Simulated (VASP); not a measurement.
Input of a VASP 6.6.1 run:

The input INCAR:

```
PREC = Accurate
ENCUT = 520
EDIFF = 1E-6
ISMEAR = 0
SIGMA = 0.05
LREAL = F
LASPH = T
NELM = 150
ALGO = Normal
ISIF = 2
LWAVE = F
LCHARG = F
MAGMOM = 0 0 0 0 0 0
LORBIT = 11
LSORBIT = T
GGA_COMPAT = F
LORBMOM = T
LMAXMIX = 6
GGA = PE
NBANDS = 27
```

File KPOINTS:

```
regular mesh
0
Gamma
  12 12 12
```

Contents of POSCAR:

```
LaC
1.0
    3.2809728104      0.0000000000      0.0000000000
    0.0000000000      3.2809728104      0.0000000000
    0.0000000000      0.0000000000      3.2809728104
La C
1 1
Direct
    0.0000000000      0.0000000000      0.0000000000
    0.5000000000      0.5000000000      0.5000000000
```

Potentials or basis: VASP PAW PBE potentials, release 64 (La, C).

Launch:

```console
$ cat potpaw_PBE.64/La/POTCAR potpaw_PBE.64/C/POTCAR > POTCAR
$ mpirun -np 1 vasp_ncl > vasp.out
```

(1) What does it give for the pressure?

(2) What does it give for the net moment?

Answers

(1) -0.1 GPa.

(2) 0.00 μB per cell.

Run time: the PBE single point with spin-orbit coupling behind this (2 atoms in its input) took 1.9 min on one MPI rank of Intel Xeon 8481C. The host was shared, so the time is rough.
